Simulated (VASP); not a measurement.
# VN (Fm-3m) in VASP: settings compared

VN is run at these levels: PBE+D4, PBE; tasks: single point, relaxation of cell and atoms.

Everything below comes from runs of VASP 6.6.1. Logs are shortened: lines on timing, memory, paths and dates and some standing lists are left out, and cuts for length are marked.

## Step 1: The cell of the first run

Symmetry: Fm-3m, No. 225, cubic system. The conventional cell has a = 4.116 Å, b = 4.116 Å, c = 4.116 Å, α = 90.00°, β = 90.00°, γ = 90.00°. V (site symmetry m-3m) has 6 N at 2.06 Å within 2.7 Å. Within 2.7 Å of N (site symmetry m-3m) lie 6 V at 2.06 Å.

## Step 2: Single point, PBE+D4

File INCAR:

```
SYSTEM = VN
PREC     = Accurate       ! precision mode
ENCUT    = 600            ! plane-wave cutoff, eV
EDIFF    = 1E-6           ! SCF threshold, eV
ISMEAR   = 0              ! smearing method
SIGMA    = 0.1            ! smearing width, eV
LREAL    = .FALSE.        ! projectors in reciprocal space
LASPH    = .TRUE.         ! aspherical terms in the spheres
NELM     = 120            ! most SCF steps
ALGO     = Normal         ! electronic algorithm
ISIF     = 2              ! what is computed and relaxed
LWAVE    = .FALSE.        ! write WAVECAR
LCHARG   = .FALSE.        ! write CHGCAR
GGA      = PE             ! functional
IVDW     = 13             ! dispersion correction
NBANDS   = 16             ! bands
GGA_COMPAT= .FALSE.
```

File KPOINTS:

```
Automatic mesh
0
G
  18 18 18
  0 0 0
```

File POSCAR:

```
VN
1.0
    0.0000000000      2.0581602468      2.0581602468
    2.0581602468      0.0000000000      2.0581602468
    2.0581602468      2.0581602468      0.0000000000
V N
1 1
Direct
    0.5000000000      0.5000000000      0.5000000000
    0.0000000000      0.0000000000      0.0000000000
```

Potentials or basis: VASP PAW PBE potentials, release 64 (V_sv, N).

Command:

```console
> cat potpaw_PBE.64/V_sv/POTCAR potpaw_PBE.64/N/POTCAR > POTCAR
> mpirun -np 1 vasp_std > vasp.out
```

OUTCAR:

```text
SYSTEM = VN
   PREC = Accurate
   ENCUT = 600
   EDIFF = 1E-6
   ISMEAR = 0
   LREAL = .FALSE.
   LASPH = .TRUE.
   NELM = 120
   ISIF = 2
   GGA = PE
   IVDW = 13

 ion  position               nearest neighbor table
   1  0.500  0.500  0.500-   2 2.06   2 2.06   2 2.06   2 2.06   2 2.06   2 2.06
   2  0.000  0.000  0.000-   1 2.06   1 2.06   1 2.06   1 2.06   1 2.06   1 2.06

  LATTYP: Found a face centered cubic cell.
 ALAT       =     4.1163204936

  Lattice vectors:

 A1 = (   0.0000000000,   2.0581602468,   2.0581602468)
 A2 = (   2.0581602468,   0.0000000000,   2.0581602468)
 A3 = (   2.0581602468,   2.0581602468,   0.0000000000)

Analysis of symmetry for initial positions (statically):
=====================================================================
 Subroutine PRICEL returns:
 Original cell was already a primitive cell.

 Routine SETGRP: Setting up the symmetry group for a
 face centered cubic supercell.

 Subroutine GETGRP returns: Found 48 space group operations
 (whereof 48 operations were pure point group operations)
 out of a pool of 48 trial point group operations.

The static configuration has the point symmetry O_h .

Analysis of symmetry for dynamics (positions and initial velocities):
=====================================================================
 Subroutine PRICEL returns:
 Original cell was already a primitive cell.

 Routine SETGRP: Setting up the symmetry group for a
 face centered cubic supercell.

 Subroutine GETGRP returns: Found 48 space group operations
 (whereof 48 operations were pure point group operations)
 out of a pool of 48 trial point group operations.

The dynamic configuration has the point symmetry O_h .

 Subroutine INISYM returns: Found 48 space group operations
 (whereof 48 operations are pure point group operations),
 and found     1 'primitive' translations

----------------------------------------------------------------------------------------

                                     Primitive cell

  volume of cell :      17.4368

  direct lattice vectors                    reciprocal lattice vectors
     0.000000000  2.058160247  2.058160247    -0.242935408  0.242935408  0.242935408
     2.058160247  0.000000000  2.058160247     0.242935408 -0.242935408  0.242935408
     2.058160247  2.058160247  0.000000000     0.242935408  0.242935408 -0.242935408

  length of vectors
     2.910678135  2.910678135  2.910678135     0.420776470  0.420776470  0.420776470

  position of ions in fractional coordinates (direct lattice)
     0.500000000  0.500000000  0.500000000
     0.000000000  0.000000000  0.000000000

  ion indices of the primitive-cell ions
   primitive index   ion index
                 1           1
                 2           2

----------------------------------------------------------------------------------------

 KPOINTS: Automatic mesh

Automatic generation of k-mesh.
 Grid dimensions read from file:
 generate k-points for:   18   18   18

 Generating k-lattice:

  Cartesian coordinates                     Fractional coordinates (reciprocal lattice)
    -0.013496412  0.013496412  0.013496412     0.055555556  0.000000000  0.000000000
     0.013496412 -0.013496412  0.013496412     0.000000000  0.055555556  0.000000000
     0.013496412  0.013496412 -0.013496412     0.000000000  0.000000000  0.055555556

  Length of vectors
     0.023376471  0.023376471  0.023376471

  Shift w.r.t. Gamma in fractional coordinates (k-lattice)
     0.000000000  0.000000000  0.000000000

 Subroutine IBZKPT returns following result:
 ===========================================

 Found    195 irreducible k-points:

 Following reciprocal coordinates:
            Coordinates               Weight
  0.000000  0.000000  0.000000      1.000000
  0.055556  0.000000  0.000000      8.000000
  0.111111  0.000000  0.000000      8.000000
  0.166667  0.000000  0.000000      8.000000
  0.222222  0.000000  0.000000      8.000000
  0.277778  0.000000  0.000000      8.000000
[... 16 lines left out ...]
 -0.277778  0.055556  0.000000     24.000000
 -0.222222  0.055556  0.000000     24.000000
 [... further k-points ...]
   k-points           NKPTS =    195   k-points in BZ     NKDIM =    195   number of bands    NBANDS=     16
   number of dos      NEDOS =    301   number of ions     NIONS =      2
   total plane-waves  NPLWV =  13824
   dimension x,y,z NGX =    24 NGY =   24 NGZ =   24
   dimension x,y,z NGXF=    48 NGYF=   48 NGZF=   48
   ions per type =               1   1
   NGX,Y,Z   is equivalent  to a cutoff of  13.71, 13.71, 13.71 a.u.
   NGXF,Y,Z  is equivalent  to a cutoff of  27.42, 27.42, 27.42 a.u.
 SYSTEM =  VN
   PREC   = accura    normal or accurate (medium, high low for compatibility)
   ISTART =      0    job   : 0-new  1-cont  2-samecut
   ICHARG =      2    charge: 1-file 2-atom 10-const
   ISPIN  =      1    spin polarized calculation?
   LNONCOLLINEAR =      F non collinear calculations
   LSORBIT =      F    spin-orbit coupling
   LASPH  =      T    aspherical Exc in radial PAW
   ENCUT  =  600.0 eV  44.10 Ry    6.64 a.u.   5.81  5.81  5.81*2*pi/ulx,y,z
   NELM   =    120;   NELMIN=  2; NELMDL= -5     # of ELM steps
   EDIFF  = 0.1E-05   stopping-criterion for ELM
   LREAL  =      F    real-space projection
   EDIFFG = 0.1E-04   stopping-criterion for IOM
   NSW    =      0    number of steps for IOM
   IBRION =     -1    ionic relax: 0-MD 1-quasi-New 2-CG
   NFREE  =      0    steps in history (QN), initial steepest desc. (CG)
   ISIF   =      2    stress and relaxation
   ISYM   =      2    0-nonsym 1-usesym 2-fastsym
   POTIM  = 0.5000    time-step for ionic-motion
   TEBEG  =    0.0;   TEEND  =   0.0 temperature during run
   PSTRESS=    0.0 pullay stress
   NELECT =      18.0000    total number of electrons
   NUPDOWN=      -1.0000    fix difference up-down
   EMIN   =  10.00;   EMAX   =-10.00  energy-range for DOS
   EFERMI =   0.00;   METHOD = LEGACY
   ISMEAR =     0;   SIGMA  =   0.10  broadening in eV -4-tet -1-fermi 0-gaus
   EFERMI_NEDOS =   21; number of points for ismear=-14 and -15
   IALGO  =     38    algorithm
   IMIX   =      4    mixing-type and parameters
     AMIX     =   0.40;   BMIX     =  1.00
     AMIX_MAG =   1.60;   BMIX_MAG =  1.00
  volume/ion in A,a.u.               =       8.72        58.83
  Fermi-wavevector in a.u.,A,eV,Ry     =   1.654537  3.126622 37.245849  2.737493
  Thomas-Fermi vector in A             =   2.742787
   LORBIT       =      0    0 simple, 1 ext, 2 COOP (PROOUT), +10 PAW based schemes
   GGA     = PE    functional components
   LHFCALC =     F    Hartree Fock is set to
   AEXX    =    0.0000 exact exchange contribution
   IVDW    =    13    specifies the selected vdW correction
   LEPSILON=     F    determine dielectric tensor
   LRPA    =     F    only Hartree local field effects (RPA)
 non-spin polarized calculation
 Gauss-broadening in eV      SIGMA  =   0.10
  energy-cutoff  :      600.00
  volume of cell :       17.44
 maximum number of plane-waves:       594
   NGX = 11   NGY = 11   NGZ = 11

 number of electron      18.0000005 magnetization

 Free energy of the ion-electron system (eV)
  ---------------------------------------------------
  ext. energy  EPLUGINS =         0.00000000
  ---------------------------------------------------
  free energy    TOTEN  =       -19.30789267 eV

  energy without entropy =      -19.30069276  energy(sigma->0) =      -19.30429271

 E-fermi :  12.0165     XC(G=0): -13.6274

 val. band max:       12.0138240369   @ k =  -0.3333   0.1111   0.0000
 cond. band min:      12.0184945004   @ k =  -0.3333   0.1667   0.0556
 fundamental gap:      0.0046704635
 Fermi energy:        12.0165074061

 k-point     1 :       0.0000    0.0000    0.0000
  band No.  band energies     occupation
      1     -53.4132      2.00000
      2     -27.0450      2.00000
      3     -27.0450      2.00000
      4     -27.0450      2.00000
      5      -5.9777      2.00000
      6       9.7833      2.00000
[... 8 lines left out ...]
     15      26.0623      0.00000
     16      31.9296      0.00000

 k-point     2 :       0.0556    0.0000    0.0000
  band No.  band energies     occupation
      1     -53.4109      2.00000
      2     -27.0607      2.00000
      3     -27.0465      2.00000
      4     -27.0465      2.00000
      5      -5.9141      2.00000
      6       9.2842      2.00000
[... 8 lines left out ...]
     15      26.0466      0.00000
     16      31.8591      0.00000

 k-point     3 :       0.1111    0.0000    0.0000
  band No.  band energies     occupation
      1     -53.4045      2.00000
      2     -27.1053      2.00000
      3     -27.0506      2.00000
      4     -27.0506      2.00000
      5      -5.7272      2.00000
      6       8.4104      2.00000
[... 8 lines left out ...]
     15      25.9371      0.00000
     16      31.6064      0.00000

 k-point     4 :       0.1667    0.0000    0.0000
  band No.  band energies     occupation
      1     -53.3946      2.00000
      2     -27.1731      2.00000
      3     -27.0569      2.00000
      4     -27.0569      2.00000
      5      -5.4292      2.00000
      6       7.4203      2.00000
[... 8 lines left out ...]
     15      25.6481      0.00000
     16      31.0818      0.00000

 k-point     5 :       0.2222    0.0000    0.0000
  band No.  band energies     occupation
      1     -53.3825      2.00000
      2     -27.2553      2.00000
      3     -27.0646      2.00000
      4     -27.0646      2.00000
      5      -5.0403      2.00000
      6       6.3992      2.00000
[... 8 lines left out ...]
     15      25.2738      0.00000
     16      30.2707      0.00000

 k-point     6 :       0.2778    0.0000    0.0000
  band No.  band energies     occupation
      1     -53.3695      2.00000
      2     -27.3418      2.00000
      3     -27.0728      2.00000
      4     -27.0728      2.00000
      5      -4.5896      2.00000
      6       5.4118      2.00000
[... 8 lines left out ...]
     15      25.0938      0.00000
     16      29.3023      0.00000
[... 267 lines left out ...]
 k-point    21 :      -0.3889    0.0556    0.0000
  band No.  band energies     occupation
      1     -53.3437      2.00000
      2     -27.4988      2.00000
      3     -27.1030      2.00000
      4     -27.0862      2.00000
      5      -3.5653      2.00000
      6       3.6273      2.00000
[... 8 lines left out ...]
     15      25.7568      0.00000
     16      27.1437      0.00000

 k-point    22 :      -0.3333    0.0556    0.0000
  band No.  band energies     occupation
      1     -53.3526      2.00000
      2     -27.4424      2.00000
      3     -27.0993      2.00000
      4     -27.0783      2.00000
      5      -3.9558      2.00000
      6       4.2628      2.00000
[... 8 lines left out ...]
     15      25.3452      0.00000
     16      27.7458      0.00000

 k-point    23 :      -0.2778    0.0556    0.0000
  band No.  band energies     occupation
      1     -53.3640      2.00000
      2     -27.3684      2.00000
      3     -27.0928      2.00000
      4     -27.0696      2.00000
      5      -4.4084      2.00000
      6       5.0713      2.00000
[... 8 lines left out ...]
     15      25.0779      0.00000
     16      28.5113      0.00000

 k-point    24 :      -0.2222    0.0556    0.0000
  band No.  band energies     occupation
      1     -53.3767      2.00000
      2     -27.2853      2.00000
      3     -27.0843      2.00000
      4     -27.0611      2.00000
      5      -4.8596      2.00000
      6       5.9818      2.00000
[... 8 lines left out ...]
     15      25.1610      0.00000
     16      29.3346      0.00000

 [... further k-points ...]

------------------------ aborting loop because EDIFF is reached ----------------------------------------

  DFT-D4 for vdW energy calculation

  Edisp (eV):   -0.74216

  FORCE on cell =-STRESS in cart. coord.  units (eV):
  Direction    XX          YY          ZZ          XY          YZ          ZX
  --------------------------------------------------------------------------------------
  -------------------------------------------------------------------------------------
  Total      -0.82313    -0.82313    -0.82313     0.00000     0.00000    -0.00000
  in kB     -75.63319   -75.63319   -75.63319     0.00000     0.00000    -0.00000
  external pressure =      -75.63 kB  Pullay stress =        0.00 kB

 VOLUME and BASIS-vectors are now :
 -----------------------------------------------------------------------------
  energy-cutoff  :      600.00
  volume of cell :       17.44
      direct lattice vectors                 reciprocal lattice vectors
     0.000000000  2.058160247  2.058160247    -0.242935408  0.242935408  0.242935408
     2.058160247  0.000000000  2.058160247     0.242935408 -0.242935408  0.242935408
     2.058160247  2.058160247  0.000000000     0.242935408  0.242935408 -0.242935408

 POSITION                                       TOTAL-FORCE (eV/Angst)
 -----------------------------------------------------------------------------------
      2.05816      2.05816      2.05816        -0.000000      0.000000     -0.000000
      0.00000      0.00000      0.00000         0.000000     -0.000000      0.000000
 -----------------------------------------------------------------------------------
    total drift:                                0.000000     -0.000000      0.000000

  FREE ENERGIE OF THE ION-ELECTRON SYSTEM (eV)
  ---------------------------------------------------
  free  energy   TOTEN  =       -20.0500554713 eV

  energy  without entropy=      -20.0428555563  energy(sigma->0) =      -20.04645551
```

Run time: 20 s. Hardware: 1 thread of Intel Xeon 6975P-C (Granite Rapids), shared host; peak memory 0.19 GiB.

Results:

- Free energy: -20.0501 eV
- Pressure: -7.6 GPa
- Band gap on the k mesh: zero (band 9 reaches 12.61 eV, above the bottom of band 10 at 10.48 eV)
- Dispersion energy per atom: -0.371 eV

Levels at points of the mesh, in eV from the Fermi level:
| k point | band 6 | band 7 | band 8 | band 9 | band 10 | band 11 | band 12 | band 13 |
| --- | --- | --- | --- | --- | --- | --- | --- | --- |
| (0.00, 0.00, 0.00) | -2.23 | -2.23 | -2.23 | -1.54 | -1.54 | -1.54 | -0.47 | -0.47 |
| (0.50, 0.00, 0.00) | -8.92 | -6.10 | -6.10 | 0.60 | 0.60 | 1.47 | 5.02 | 5.02 |
| (0.50, 0.50, 0.00) | -6.68 | -3.83 | -3.66 | -3.66 | 0.51 | 1.22 | 1.22 | 2.71 |

Caveat: the run has no spin polarisation; pairwise dispersion overbinds metals, which lowers pressure and volume. With open d or f shells a metallic result of PBE can be an artefact of self-interaction; +U or a hybrid may open a gap.

(Part 1 of 2 ends here.)
